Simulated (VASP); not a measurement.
# InGa10O18 (a cell with a defect) in VASP: single point with PBE

Aim: the single point of InGa10O18 (a cell with a defect) with PBE.

All numbers are computed with VASP 6.6.1; they aren't measurements. Logs are shortened: lines on timing, memory, paths and dates and some standing lists are left out, and cuts for length are marked.

## 1. The cell of the first run

The cell holds a defect, 29 atoms: a = 9.250 Å, b = 5.877 Å, c = 6.416 Å, α = 103.29°, β = 103.90°, γ = 90.00°.

## 2. Single point, PBE

Input file INCAR:

```
PREC     = Accurate       # precision mode
ENCUT    = 520            # plane-wave cutoff, eV
EDIFF    = 1E-6           # SCF threshold, eV
ISMEAR   = -1             # smearing method
SIGMA    = 0.01           # smearing width, eV
LREAL    = False          # projectors in reciprocal space
LASPH    = True           # aspherical terms in the spheres
NELM     = 120            # most SCF steps
ALGO     = Normal         # electronic algorithm
ISIF     = 2              # what is computed and relaxed
LWAVE    = False          # write WAVECAR
LCHARG   = True           # write CHGCAR
GGA      = PE             # functional
LELF     = True           # ELF
LVHAR    = True         
NBANDS   = 146            # bands
NELECT   = 254.0        
GGA_COMPAT= False
```

Input file KPOINTS:

```
Automatic mesh
0
Gamma
  2 2 2
  0.5 0.5 0.5
```

Input file POSCAR:

```
InGa10O18
1.0
    0.0000000000      9.2496621800      0.0000000000
   -1.3977182400      0.0000000000      5.7085775500
    6.2279771500     -1.5416103600      0.0067278600
In Ga O
1 10 18
Direct
    0.1315652000      0.6911395700      0.6993650500
    0.2263737500      0.3120742100      0.3264147300
    0.3083683100      0.1977470500      0.8173169700
    0.0251535600      0.7995311600      0.1885030200
    0.5523413400      0.3195625800      0.3229709600
    0.6370214800      0.1978115600      0.8056326200
    0.3752443800      0.7930141200      0.2263873000
    0.7667006800      0.6877286000      0.6810000200
    0.8837247800      0.3224649500      0.3148715500
    0.9691783300      0.2054554800      0.8213776600
    0.6866358500      0.7973924100      0.1757710900
    0.1764710500      0.7553135200      0.0468379300
    0.1658341600      0.2434308000      0.9912427500
    0.2652071500      0.4099380000      0.6447864000
    0.0491850000      0.5546017400      0.3303805800
    0.0464625700      0.1140281100      0.3176139900
    0.2659353300      0.9171948000      0.6241787000
    0.4941573600      0.7531418900      0.0324045700
    0.5040677000      0.2501100400      0.9875766800
    0.6291017600      0.4229858200      0.6445366300
    0.3870378500      0.5268618100      0.3250976300
    0.3928579300      0.1103247900      0.3394254900
    0.6226033300      0.9037504000      0.6378034800
    0.8305469600      0.7490134900      0.0094911500
    0.8312881200      0.2611057500      0.9916862500
    0.9384580700      0.4315900400      0.6550034800
    0.7290551300      0.5646350700      0.3407856800
    0.7232826000      0.1130888800      0.3143706100
    0.9366603600      0.8941937200      0.6761669800
```

Potentials or basis: VASP PAW PBE potentials, release 64 (In_d, Ga_d, O).

The run is started by

```
> cat potpaw_PBE.64/In_d/POTCAR potpaw_PBE.64/Ga_d/POTCAR potpaw_PBE.64/O/POTCAR > POTCAR
> mpirun -np 1 vasp_std > vasp.out
```

OUTCAR:

```text
PREC = Accurate
   ENCUT = 520
   EDIFF = 1E-6
   ISMEAR = -1
   LREAL = False
   LASPH = True
   NELM = 120
   ISIF = 2
   GGA = PE
   NELECT = 254.0

 ion  position               nearest neighbor table
   1  0.132  0.691  0.699-  17 2.03  14 2.08  12 2.11  29 2.16  15 2.26  26 2.27   2 3.16   3 3.24
                             9 3.30   8 3.35  10 3.39   4 3.40   4 3.43
   2  0.226  0.312  0.326-  14 1.93  22 1.94  21 1.95  16 2.01  13 2.03  15 2.17   1 3.16
   3  0.308  0.198  0.817-  17 1.80  14 1.83  19 1.86  13 1.90   1 3.24
   4  0.025  0.800  0.189-  12 1.83  16 1.83  15 1.86  24 1.87   1 3.40   1 3.43
   5  0.552  0.320  0.323-  21 1.96  22 1.96  20 1.96  28 2.00  19 2.03  27 2.14
   6  0.637  0.198  0.806-  23 1.80  20 1.85  19 1.87  25 1.89
   7  0.375  0.793  0.226-  21 1.81  18 1.83  22 1.83  12 1.90
   8  0.767  0.688  0.681-  23 1.86  20 1.95  24 1.99  29 2.00  27 2.08  26 2.20   1 3.35
   9  0.884  0.322  0.315-  28 1.93  16 1.94  25 1.96  15 2.02  27 2.03  26 2.06   1 3.30
  10  0.969  0.205  0.821-  29 1.84  25 1.85  13 1.87  26 1.87   1 3.39
  11  0.687  0.797  0.176-  18 1.79  28 1.86  24 1.88  27 1.90
  12  0.176  0.755  0.047-   4 1.83   7 1.90   1 2.11
  13  0.166  0.243  0.991-  10 1.87   3 1.90   2 2.03
  14  0.265  0.410  0.645-   3 1.83   2 1.93   1 2.08
  15  0.049  0.555  0.330-   4 1.86   9 2.02   2 2.17   1 2.26
  16  0.046  0.114  0.318-   4 1.83   9 1.94   2 2.01
  17  0.266  0.917  0.624-   3 1.80   1 2.03
  18  0.494  0.753  0.032-  11 1.79   7 1.83
  19  0.504  0.250  0.988-   3 1.86   6 1.87   5 2.03
  20  0.629  0.423  0.645-   6 1.85   8 1.95   5 1.96
  21  0.387  0.527  0.325-   7 1.81   2 1.95   5 1.96
  22  0.393  0.110  0.339-   7 1.83   2 1.94   5 1.96
  23  0.623  0.904  0.638-   6 1.80   8 1.86
  24  0.831  0.749  0.009-   4 1.87  11 1.88   8 1.99
  25  0.831  0.261  0.992-  10 1.85   6 1.89   9 1.96
  26  0.938  0.432  0.655-  10 1.87   9 2.06   8 2.20   1 2.27
  27  0.729  0.565  0.341-  11 1.90   9 2.03   8 2.08   5 2.14
  28  0.723  0.113  0.314-  11 1.86   9 1.93   5 2.00
  29  0.937  0.894  0.676-  10 1.84   8 2.00   1 2.16

  LATTYP: Found a triclinic cell.
 ALAT       =     5.8771994966
 B/A-ratio  =     1.6412011407
 C/A-ratio  =     2.7541529852
 COS(alpha) =     0.0064926560
 COS(beta)  =     0.5439765005
 COS(gamma) =     0.7621873503

  Lattice vectors:

 A1 = (   1.3977182400,   0.0000000000,  -5.7085775500)
 A2 = (   7.6256953900,  -1.5416103600,  -5.7018496900)
 A3 = (  -9.6605178200,  -6.1664414600, -11.4306108200)

Analysis of symmetry for initial positions (statically):
=====================================================================
 Subroutine PRICEL returns:
 Original cell was already a primitive cell.

 Routine SETGRP: Setting up the symmetry group for a
 triclinic supercell.

 Subroutine GETGRP returns: Found  1 space group operations
 (whereof  1 operations were pure point group operations)
 out of a pool of  2 trial point group operations.

The static configuration has the point symmetry C_1 .

Analysis of symmetry for dynamics (positions and initial velocities):
=====================================================================
 Subroutine PRICEL returns:
 Original cell was already a primitive cell.

 Routine SETGRP: Setting up the symmetry group for a
 triclinic supercell.

 Subroutine GETGRP returns: Found  1 space group operations
 (whereof  1 operations were pure point group operations)
 out of a pool of  2 trial point group operations.

The dynamic configuration has the point symmetry C_1 .

 Subroutine INISYM returns: Found  1 space group operations
 (whereof  1 operations are pure point group operations),
 and found     1 'primitive' translations

----------------------------------------------------------------------------------------

                                     Primitive cell

  volume of cell :     328.9392

  direct lattice vectors                    reciprocal lattice vectors
     0.000000000  9.249662180  0.000000000     0.026753887  0.108112056  0.006550563
    -1.397718240  0.000000000  5.708577550    -0.000189185  0.000000000  0.175128666
     6.227977150 -1.541610360  0.006727860     0.160523321  0.000000000  0.039303377

  length of vectors
     9.249662180  5.877199497  6.415941641     0.111565663  0.175128768  0.165264914

  position of ions in fractional coordinates (direct lattice)
     0.131565200  0.691139570  0.699365050
     0.226373750  0.312074210  0.326414730
     0.308368310  0.197747050  0.817316970
     0.025153560  0.799531160  0.188503020
     0.552341340  0.319562580  0.322970960
     0.637021480  0.197811560  0.805632620
[... 21 lines left out ...]
     0.723282600  0.113088880  0.314370610
     0.936660360  0.894193720  0.676166980

  ion indices of the primitive-cell ions
   primitive index   ion index
                 1           1
                 2           2
                 3           3
                 4           4
                 5           5
                 6           6
[... 21 lines left out ...]
                28          28
                29          29

----------------------------------------------------------------------------------------

 KPOINTS: Automatic mesh

Automatic generation of k-mesh.
 Grid dimensions read from file:
 generate k-points for:    2    2    2

 Generating k-lattice:

  Cartesian coordinates                     Fractional coordinates (reciprocal lattice)
     0.013376943  0.054056028  0.003275281     0.500000000  0.000000000  0.000000000
    -0.000094593  0.000000000  0.087564333     0.000000000  0.500000000  0.000000000
     0.080261660  0.000000000  0.019651688     0.000000000 -0.000000000  0.500000000

  Length of vectors
     0.055782831  0.087564384  0.082632457

  Shift w.r.t. Gamma in fractional coordinates (k-lattice)
     0.500000000  0.500000000  0.500000000

 Subroutine IBZKPT returns following result:
 ===========================================

 Found      4 irreducible k-points:

 Following reciprocal coordinates:
            Coordinates               Weight
  0.250000  0.250000  0.250000      2.000000
 -0.250000  0.250000  0.250000      2.000000
  0.250000 -0.250000  0.250000      2.000000
 -0.250000 -0.250000  0.250000      2.000000
   k-points           NKPTS =      4   k-points in BZ     NKDIM =      4   number of bands    NBANDS=    146
   number of dos      NEDOS =    301   number of ions     NIONS =     29
   total plane-waves  NPLWV = 161280
   dimension x,y,z NGX =    70 NGY =   48 NGZ =   48
   dimension x,y,z NGXF=   140 NGYF=   96 NGZF=   96
   ions per type =               1  10  18
   NGX,Y,Z   is equivalent  to a cutoff of  12.58, 13.58, 12.44 a.u.
   NGXF,Y,Z  is equivalent  to a cutoff of  25.16, 27.16, 24.87 a.u.
 SYSTEM =  unknown system
   PREC   = accura    normal or accurate (medium, high low for compatibility)
   ISTART =      0    job   : 0-new  1-cont  2-samecut
   ICHARG =      2    charge: 1-file 2-atom 10-const
   ISPIN  =      1    spin polarized calculation?
   LNONCOLLINEAR =      F non collinear calculations
   LSORBIT =      F    spin-orbit coupling
   LASPH  =      T    aspherical Exc in radial PAW
   ENCUT  =  520.0 eV  38.22 Ry    6.18 a.u.  17.20 10.93 11.93*2*pi/ulx,y,z
   NELM   =    120;   NELMIN=  2; NELMDL= -5     # of ELM steps
   EDIFF  = 0.1E-05   stopping-criterion for ELM
   LREAL  =      F    real-space projection
   EDIFFG = 0.1E-04   stopping-criterion for IOM
   NSW    =      0    number of steps for IOM
   IBRION =     -1    ionic relax: 0-MD 1-quasi-New 2-CG
   NFREE  =      0    steps in history (QN), initial steepest desc. (CG)
   ISIF   =      2    stress and relaxation
   ISYM   =      2    0-nonsym 1-usesym 2-fastsym
   POTIM  = 0.5000    time-step for ionic-motion
   TEBEG  =    0.0;   TEEND  =   0.0 temperature during run
   PSTRESS=    0.0 pullay stress
   NELECT =     254.0000    total number of electrons
   NUPDOWN=      -1.0000    fix difference up-down
   EMIN   =  10.00;   EMAX   =-10.00  energy-range for DOS
   EFERMI =   0.00;   METHOD = LEGACY
   ISMEAR =    -1;   SIGMA  =   0.01  broadening in eV -4-tet -1-fermi 0-gaus
   EFERMI_NEDOS =   21; number of points for ismear=-14 and -15
   IALGO  =     38    algorithm
   IMIX   =      4    mixing-type and parameters
     AMIX     =   0.40;   BMIX     =  1.00
     AMIX_MAG =   1.60;   BMIX_MAG =  1.00
  volume/ion in A,a.u.               =      11.34        76.54
  Fermi-wavevector in a.u.,A,eV,Ry     =   1.501922  2.838222 30.691630  2.255771
  Thomas-Fermi vector in A             =   2.613230
   LORBIT       =      0    0 simple, 1 ext, 2 COOP (PROOUT), +10 PAW based schemes
   GGA     = PE    functional components
   LHFCALC =     F    Hartree Fock is set to
   AEXX    =    0.0000 exact exchange contribution
   IVDW    =     0    specifies the selected vdW correction
   LEPSILON=     F    determine dielectric tensor
   LRPA    =     F    only Hartree local field effects (RPA)
 non-spin polarized calculation
  energy-cutoff  :      520.00
  volume of cell :      328.94
 maximum number of plane-waves:      8867
 NGX is ok and might be reduce to    70
   NGX = 35   NGY = 21   NGZ = 23

 number of electron     254.0000033 magnetization

 Free energy of the ion-electron system (eV)
  ---------------------------------------------------
  ext. energy  EPLUGINS =         0.00000000
  ---------------------------------------------------
  free energy    TOTEN  =      -155.40241700 eV

  energy without entropy =     -155.40241700  energy(sigma->0) =     -155.40241700

 E-fermi :   3.8777     XC(G=0): -11.2372

 val. band max:        3.6361274243   @ k =  -0.2500   0.2500   0.2500
 cond. band min:       6.8170719299   @ k =  -0.2500  -0.2500   0.2500
 fundamental gap:      3.1809445056
 Fermi energy:         3.8776534626

 k-point     1 :       0.2500    0.2500    0.2500
  band No.  band energies     occupation
      1     -15.2491      2.00000
      2     -14.9364      2.00000
      3     -14.7593      2.00000
      4     -14.5964      2.00000
      5     -14.4935      2.00000
      6     -14.4552      2.00000
[... 557 lines left out ...]
    138      10.5440      0.00000
    139      10.6284      0.00000
 [bands above 139 left out]

------------------------ aborting loop because EDIFF is reached ----------------------------------------

  FORCE on cell =-STRESS in cart. coord.  units (eV):
  Direction    XX          YY          ZZ          XY          YZ          ZX
  --------------------------------------------------------------------------------------
  -------------------------------------------------------------------------------------
  Total       38.5007326     39.1624174     46.7665382     -1.3637069     -0.8498242     -1.5758364
  in kB      187.5270551    190.7499497    227.7876446     -6.6422616     -4.1392726     -7.6754893
  external PRESSURE =     202.0215498 kB  Pullay stress =       0.0000000 kB

 VOLUME and BASIS-vectors are now :
 -----------------------------------------------------------------------------
  energy-cutoff  :      520.00
  volume of cell :      328.94
      direct lattice vectors                 reciprocal lattice vectors
     0.000000000  9.249662180  0.000000000     0.026753887  0.108112056  0.006550563
    -1.397718240  0.000000000  5.708577550    -0.000189185  0.000000000  0.175128666
     6.227977150 -1.541610360  0.006727860     0.160523321  0.000000000  0.039303377

 POSITION                                       TOTAL-FORCE (eV/Angst)
 -----------------------------------------------------------------------------------
      3.38961      0.13879      3.95013        -0.001614     -0.006020     -0.004751
      1.59671      1.59068      1.78370        -0.002001     -0.012914      0.012790
      4.81384      1.59232      1.13435        -0.015725      0.020002     -0.024885
      0.05647     -0.05794      4.56545         0.006483      0.022325      0.024773
      1.56480      4.61108      1.82642         0.006656      0.001243     -0.005197
      4.74098      4.65026      1.13464        -0.014038     -0.027020     -0.015929
[... 21 lines left out ...]
      1.79983      6.20548      0.64769         0.027996     -0.026603     -0.009457
      2.96132      7.62141      5.10912        -0.020062      0.032531     -0.006040
 -----------------------------------------------------------------------------------
    total drift:                               -0.004524     -0.001738     -0.001199

  FREE ENERGIE OF THE ION-ELECTRON SYSTEM (eV)
  ---------------------------------------------------
  free  energy   TOTEN  =      -155.4024170016 eV

  energy  without entropy=     -155.4024170016  energy(sigma->0) =     -155.40241700
```

It took 12 min on 1 thread of Intel Xeon 8259CL, shared host; peak memory 0.49 GiB.

What came out:

```
Free energy   : -155.4024 eV
Largest force : 0.081 eV/Å
```

Forces on the atoms (eV/Å):
```
In  -0.002 -0.006 -0.005
Ga  -0.002 -0.013  0.013
Ga  -0.016  0.020 -0.025
Ga   0.006  0.022  0.025
Ga   0.007  0.001 -0.005
Ga  -0.014 -0.027 -0.016
Ga   0.043 -0.020  0.022
Ga   0.009  0.000 -0.013
Ga   0.000 -0.008 -0.001
Ga   0.010 -0.011 -0.003
Ga  -0.006 -0.005  0.012
O   -0.004  0.007 -0.005
O    0.040 -0.011  0.008
O   -0.014 -0.012  0.001
O    0.016  0.002 -0.009
O    0.008 -0.008 -0.032
O   -0.049  0.047  0.020
O   -0.070  0.041 -0.006
O    0.036 -0.015  0.007
O    0.014 -0.030  0.005
O   -0.012 -0.012  0.010
O    0.020  0.018 -0.030
O   -0.016 -0.063  0.017
O   -0.016  0.030 -0.010
O    0.013  0.018  0.011
O   -0.009  0.019  0.013
O    0.000  0.010  0.012
O    0.028 -0.027 -0.009
O   -0.020  0.033 -0.006
```

Levels at points of the mesh, in eV from the Fermi level:
| k point | band 123 | band 124 | band 125 | band 126 | band 127 | band 128 | band 129 | band 130 | band 131 | band 132 |
| --- | --- | --- | --- | --- | --- | --- | --- | --- | --- | --- |
| (0.25, 0.25, 0.25) | -0.75 | -0.68 | -0.46 | -0.30 | -0.26 | 3.62 | 4.43 | 4.90 | 5.14 | 5.45 |

Caveat: the k points lie up to 0.55 Å⁻¹ apart; the cell carries a net charge on a neutralising background, which shifts energy and pressure; the cell is charged against a uniform background, so pressure and absolute levels hang on convention; spin-orbit coupling is left out, which moves the levels of the heavy elements.
